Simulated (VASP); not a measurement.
# TiAl3 (Pm-3m) in VASP: relaxation of cell and atoms with LDA

Aim: the relaxation of cell and atoms of TiAl3 with LDA.

Program: VASP 6.6.1. These are calculated values, not measurements. Logs are shortened: lines on timing, memory, paths and dates and some standing lists are left out, and cuts for length are marked.

### 1 The cell of the first run

The structure is cubic, space group Pm-3m (No. 221). Conventional cell: a = 3.862 Å, b = 3.862 Å, c = 3.862 Å, α = 90.00°, β = 90.00°, γ = 90.00°. Ti (site symmetry m-3m) has 12 Al at 2.73 Å within 3.6 Å. Al (site symmetry 4/mmm) has 4 Ti at 2.73 Å and 8 Al at 2.73 Å within 3.6 Å.

### 2 Relaxation of cell and atoms, LDA, target pressure 11 GPa, at which the enthalpy is minimised

Contents of INCAR:

```
PREC = Accurate
ENCUT = 500
EDIFF = 1E-7
ISMEAR = -1
SIGMA = 0.15
LREAL = F
LASPH = T
NELM = 120
ALGO = Normal
ISIF = 3
LWAVE = F
LCHARG = F
IBRION = 2
NSW = 80
EDIFFG = -0.001
PSTRESS = 110.0
GGA_COMPAT = F
NELMIN = 4
```

Contents of KPOINTS:

```
Automatic mesh
0
Gamma
  12 12 12
  0.5 0.5 0.5
```

Contents of POSCAR:

```
TiAl3
1.0
    3.8619483015      0.0000000000      0.0000000000
    0.0000000000      3.8619483015      0.0000000000
    0.0000000000      0.0000000000      3.8619483015
Ti Al
1 3
Direct
    0.0000000000      0.0000000000      0.0000000000
    0.5000000000      0.5000000000      0.0000000000
    0.5000000000      0.0000000000      0.5000000000
    0.0000000000      0.5000000000      0.5000000000
```

Potentials or basis: VASP PAW LDA potentials, release 64 (Ti_sv, Al).

Command:

```console
> cat potpaw_LDA.64/Ti_sv/POTCAR potpaw_LDA.64/Al/POTCAR > POTCAR
> mpirun -np 1 vasp_std > vasp.out
```

OUTCAR:

```text
PREC = Accurate
   ENCUT = 500
   EDIFF = 1E-7
   ISMEAR = -1
   LREAL = F
   LASPH = T
   NELM = 120
   ISIF = 3
   IBRION = 2
   NSW = 80
   EDIFFG = -0.001
   PSTRESS = 110.0
   NELMIN = 4

 ion  position               nearest neighbor table
   1  0.000  0.000  0.000-   2 2.73   3 2.73   4 2.73   3 2.73   4 2.73   2 2.73   4 2.73   4 2.73
                             2 2.73   3 2.73   3 2.73   2 2.73
   2  0.500  0.500  0.000-   1 2.73   3 2.73   4 2.73   3 2.73   4 2.73   1 2.73   3 2.73   3 2.73
                             1 2.73   4 2.73   4 2.73   1 2.73
   3  0.500  0.000  0.500-   1 2.73   2 2.73   4 2.73   1 2.73   2 2.73   2 2.73   4 2.73   2 2.73
                             1 2.73   4 2.73   1 2.73   4 2.73
   4  0.000  0.500  0.500-   1 2.73   2 2.73   3 2.73   1 2.73   2 2.73   1 2.73   3 2.73   1 2.73
                             2 2.73   3 2.73   2 2.73   3 2.73

  LATTYP: Found a simple cubic cell.
 ALAT       =     3.8619483015

  Lattice vectors:

 A1 = (   3.8619483015,   0.0000000000,   0.0000000000)
 A2 = (   0.0000000000,   3.8619483015,   0.0000000000)
 A3 = (   0.0000000000,   0.0000000000,   3.8619483015)

Analysis of symmetry for initial positions (statically):
=====================================================================
 Subroutine PRICEL returns:
 Original cell was already a primitive cell.

 Routine SETGRP: Setting up the symmetry group for a
 simple cubic supercell.

 Subroutine GETGRP returns: Found 48 space group operations
 (whereof 48 operations were pure point group operations)
 out of a pool of 48 trial point group operations.

The static configuration has the point symmetry O_h .

Analysis of symmetry for dynamics (positions and initial velocities):
=====================================================================
 Subroutine PRICEL returns:
 Original cell was already a primitive cell.

 Routine SETGRP: Setting up the symmetry group for a
 simple cubic supercell.

 Subroutine GETGRP returns: Found 48 space group operations
 (whereof 48 operations were pure point group operations)
 out of a pool of 48 trial point group operations.

The dynamic configuration has the point symmetry O_h .

 Subroutine INISYM returns: Found 48 space group operations
 (whereof 48 operations are pure point group operations),
 and found     1 'primitive' translations

----------------------------------------------------------------------------------------

                                     Primitive cell

  volume of cell :      57.5996

  direct lattice vectors                    reciprocal lattice vectors
     3.861948302  0.000000000  0.000000000     0.258936661  0.000000000  0.000000000
     0.000000000  3.861948302  0.000000000     0.000000000  0.258936661  0.000000000
     0.000000000  0.000000000  3.861948302     0.000000000  0.000000000  0.258936661

  length of vectors
     3.861948302  3.861948302  3.861948302     0.258936661  0.258936661  0.258936661

  position of ions in fractional coordinates (direct lattice)
     0.000000000  0.000000000  0.000000000
     0.500000000  0.500000000  0.000000000
     0.500000000  0.000000000  0.500000000
     0.000000000  0.500000000  0.500000000

  ion indices of the primitive-cell ions
   primitive index   ion index
                 1           1
                 2           2
                 3           3
                 4           4

----------------------------------------------------------------------------------------

 KPOINTS: Automatic mesh

Automatic generation of k-mesh.
 Grid dimensions read from file:
 generate k-points for:   12   12   12

 Generating k-lattice:

  Cartesian coordinates                     Fractional coordinates (reciprocal lattice)
     0.021578055  0.000000000  0.000000000     0.083333333  0.000000000  0.000000000
     0.000000000  0.021578055  0.000000000     0.000000000  0.083333333  0.000000000
     0.000000000  0.000000000  0.021578055     0.000000000  0.000000000  0.083333333

  Length of vectors
     0.021578055  0.021578055  0.021578055

  Shift w.r.t. Gamma in fractional coordinates (k-lattice)
     0.500000000  0.500000000  0.500000000

 Subroutine IBZKPT returns following result:
 ===========================================

 Found     56 irreducible k-points:

 Following reciprocal coordinates:
            Coordinates               Weight
  0.041667  0.041667  0.041667      8.000000
  0.125000  0.041667  0.041667     24.000000
  0.208333  0.041667  0.041667     24.000000
  0.291667  0.041667  0.041667     24.000000
  0.375000  0.041667  0.041667     24.000000
  0.458333  0.041667  0.041667     24.000000
[... 16 lines left out ...]
  0.208333  0.125000  0.125000     24.000000
  0.291667  0.125000  0.125000     24.000000
 [... further k-points ...]
   k-points           NKPTS =     56   k-points in BZ     NKDIM =     56   number of bands    NBANDS=     14
   number of dos      NEDOS =    301   number of ions     NIONS =      4
   total plane-waves  NPLWV =  21952
   dimension x,y,z NGX =    28 NGY =   28 NGZ =   28
   dimension x,y,z NGXF=    56 NGYF=   56 NGZF=   56
   ions per type =               1   3
   NGX,Y,Z   is equivalent  to a cutoff of  12.05, 12.05, 12.05 a.u.
   NGXF,Y,Z  is equivalent  to a cutoff of  24.11, 24.11, 24.11 a.u.
 SYSTEM =  unknown system
   PREC   = accura    normal or accurate (medium, high low for compatibility)
   ISTART =      0    job   : 0-new  1-cont  2-samecut
   ICHARG =      2    charge: 1-file 2-atom 10-const
   ISPIN  =      1    spin polarized calculation?
   LNONCOLLINEAR =      F non collinear calculations
   LSORBIT =      F    spin-orbit coupling
   LASPH  =      T    aspherical Exc in radial PAW
   ENCUT  =  500.0 eV  36.75 Ry    6.06 a.u.   7.04  7.04  7.04*2*pi/ulx,y,z
   NELM   =    120;   NELMIN=  4; NELMDL= -5     # of ELM steps
   EDIFF  = 0.1E-06   stopping-criterion for ELM
   LREAL  =      F    real-space projection
   EDIFFG = -.1E-02   stopping-criterion for IOM
   NSW    =     80    number of steps for IOM
   IBRION =      2    ionic relax: 0-MD 1-quasi-New 2-CG
   NFREE  =      1    steps in history (QN), initial steepest desc. (CG)
   ISIF   =      3    stress and relaxation
   ISYM   =      2    0-nonsym 1-usesym 2-fastsym
   POTIM  = 0.5000    time-step for ionic-motion
   TEBEG  =    0.0;   TEEND  =   0.0 temperature during run
   PSTRESS=  110.0 pullay stress
   NELECT =      21.0000    total number of electrons
   NUPDOWN=      -1.0000    fix difference up-down
   EMIN   =  10.00;   EMAX   =-10.00  energy-range for DOS
   EFERMI =   0.00;   METHOD = LEGACY
   ISMEAR =    -1;   SIGMA  =   0.15  broadening in eV -4-tet -1-fermi 0-gaus
   EFERMI_NEDOS =   21; number of points for ismear=-14 and -15
   IALGO  =     38    algorithm
   IMIX   =      4    mixing-type and parameters
     AMIX     =   0.40;   BMIX     =  1.00
     AMIX_MAG =   1.60;   BMIX_MAG =  1.00
  volume/ion in A,a.u.               =      14.40        97.18
  Fermi-wavevector in a.u.,A,eV,Ry     =   1.169521  2.210075 18.609778  1.367780
  Thomas-Fermi vector in A             =   2.305993
   LORBIT       =      0    0 simple, 1 ext, 2 COOP (PROOUT), +10 PAW based schemes
   GGA     = CA    functional components
   LHFCALC =     F    Hartree Fock is set to
   AEXX    =    0.0000 exact exchange contribution
   IVDW    =     0    specifies the selected vdW correction
   LEPSILON=     F    determine dielectric tensor
   LRPA    =     F    only Hartree local field effects (RPA)
 conjugate gradient relaxation of ions
 non-spin polarized calculation
  energy-cutoff  :      500.00
  volume of cell :       57.60
 maximum number of plane-waves:      1473
 NGX is ok and might be reduce to    28

--------------------------------------- Ionic step        1  -------------------------------------------

 number of electron      21.0000008 magnetization

 Free energy of the ion-electron system (eV)
  ---------------------------------------------------
  ext. energy  EPLUGINS =         0.00000000
  ---------------------------------------------------
  free energy    TOTEN  =       -22.74296347 eV

  energy without entropy =      -22.59421038  energy(sigma->0) =      -22.66858693

 E-fermi :   9.6729     XC(G=0): -11.3213

 val. band max:        9.6725740161   @ k =   0.3750   0.3750   0.1250
 cond. band min:       9.6791954633   @ k =   0.2083   0.2083   0.0417
 fundamental gap:      0.0066214472
 Fermi energy:         9.6729218431

 k-point     1 :       0.0417    0.0417    0.0417
  band No.  band energies     occupation
      1     -46.3939      2.00000
      2     -23.1067      2.00000
      3     -23.1066      2.00000
      4     -23.1066      2.00000
      5      -1.4621      2.00000
      6       6.2273      2.00000
      7       6.2273      2.00000
      8       7.2727      2.00000
      9       7.7221      2.00000
     10       7.7221      2.00000
     11       9.8027      0.59260
     12       9.8027      0.59260
     13       9.9049      0.35126
     14      10.6766      0.00248
[... 377 lines left out ...]
      1     -46.3927      2.00000
      2     -23.1241      2.00000
      3     -23.1090      2.00000
      4     -23.1085      2.00000
      5      -0.3577      2.00000
      6       3.6273      2.00000
      7       5.9090      2.00000
      8       6.4783      2.00000
      9       7.7662      1.99999
     10       8.8898      1.98926
     11       9.7227      0.83549
     12      10.3681      0.01923
     13      10.6542      0.00288
     14      12.2030      0.00000

 [... further k-points ...]
[... 5 lines left out ...]
  --------------------------------------------------------------------------------------
  -------------------------------------------------------------------------------------
  Total        1.8665283      1.8665283      1.8665283     -0.0000000     -0.0000000     -0.0000000
  in kB       51.9189380     51.9189380     51.9189380     -0.0000000     -0.0000000     -0.0000000
  external PRESSURE =     -58.0810620 kB  Pullay stress =     110.0000000 kB
[... 187 lines left out ...]
--------------------------------------- Ionic step        6  -------------------------------------------

 number of electron      21.0000008 magnetization

 Free energy of the ion-electron system (eV)
  ---------------------------------------------------
  ext. energy  EPLUGINS =         0.00000000
  ---------------------------------------------------
  free energy    TOTEN  =       -22.63238348 eV

  energy without entropy =      -22.48921085  energy(sigma->0) =      -22.56079716

 E-fermi :  10.1275     XC(G=0): -11.4862

 val. band max:       10.1257279070   @ k =   0.2083   0.2083   0.0417
 cond. band min:      10.1454910438   @ k =   0.1250   0.0417   0.0417
 fundamental gap:      0.0197631368
 Fermi energy:        10.1274657953

 k-point     1 :       0.0417    0.0417    0.0417
  band No.  band energies     occupation
      1     -45.8519      2.00000
      2     -22.5775      2.00000
      3     -22.5774      2.00000
      4     -22.5774      2.00000
      5      -1.2420      2.00000
      6       6.5928      2.00000
      7       6.5928      2.00000
      8       7.6884      2.00000
      9       8.1430      2.00000
     10       8.1430      2.00000
     11      10.2452      0.62642
     12      10.2452      0.62642
     13      10.3512      0.36740
     14      11.1105      0.00285
[... 377 lines left out ...]
      1     -45.8505      2.00000
      2     -22.5984      2.00000
      3     -22.5803      2.00000
      4     -22.5797      2.00000
      5      -0.1057      2.00000
      6       3.9716      2.00000
      7       6.2836      2.00000
      8       6.8514      2.00000
      9       8.1360      2.00000
     10       9.3084      1.99153
     11      10.1673      0.86803
     12      10.8609      0.01494
     13      11.1474      0.00223
     14      12.7363      0.00000

 [... further k-points ...]
[... 5 lines left out ...]
  --------------------------------------------------------------------------------------
  -------------------------------------------------------------------------------------
  Total        3.8015874      3.8015874      3.8015874      0.0000000      0.0000000      0.0000000
  in kB      109.9684474    109.9684474    109.9684474      0.0000000      0.0000000      0.0000000
  external PRESSURE =      -0.0315526 kB  Pullay stress =     110.0000000 kB
[... 23 lines left out ...]
  energy  without entropy=      -22.4892108464  energy(sigma->0) =      -22.56079716

  enthalpy is  TOTEN    =       -18.8297053373 eV   P V=        3.8026781455

 reached required accuracy - stopping structural energy minimisation
```

Run time: 1.8 min. Hardware: 1 thread of Intel Xeon 8481C, shared host; peak memory 0.18 GiB.

What came out:

- Free energy: -22.6324 eV
- Relaxed volume: 13.85 Å³/atom
- Relaxed cell: a = 3.812 Å, b = 3.812 Å, c = 3.812 Å, α = 90.00°, β = 90.00°, γ = 90.00°
- Space group after relaxing (to 0.1 Å): Pm-3m (No. 221)
- Energy change on relaxing (the run minimises the enthalpy): +27.6 meV/atom
- Ionic steps: 6
- Pressure after relaxing: 11.0 GPa
- Band gap on the k mesh: zero (an odd number of electrons rules out a gap without spin polarisation)

Step by step:
```csv
step,energy change (eV),largest force (eV/Å),pressure (GPa),volume (Å³)
1,0.0000,0.0000,5.19,57.60
2,0.2892,0.0000,17.37,53.36
3,0.1097,0.0000,10.96,55.40
4,0.1127,0.0000,11.08,55.36
5,0.1091,0.0000,10.94,55.41
6,0.1106,0.0000,11.00,55.39
```

Final structure:
```
Ti Al
1.0
     3.81185    0.00000    0.00000
     0.00000    3.81185    0.00000
     0.00000    0.00000    3.81185
Ti Al
1 3
Cartesian
  0.0000 0.0000 0.0000
  1.9059 1.9059 0.0000
  1.9059 0.0000 1.9059
  0.0000 1.9059 1.9059
```

Caveat: the cell is relaxed towards a set pressure, so the run minimises the enthalpy, not the energy.
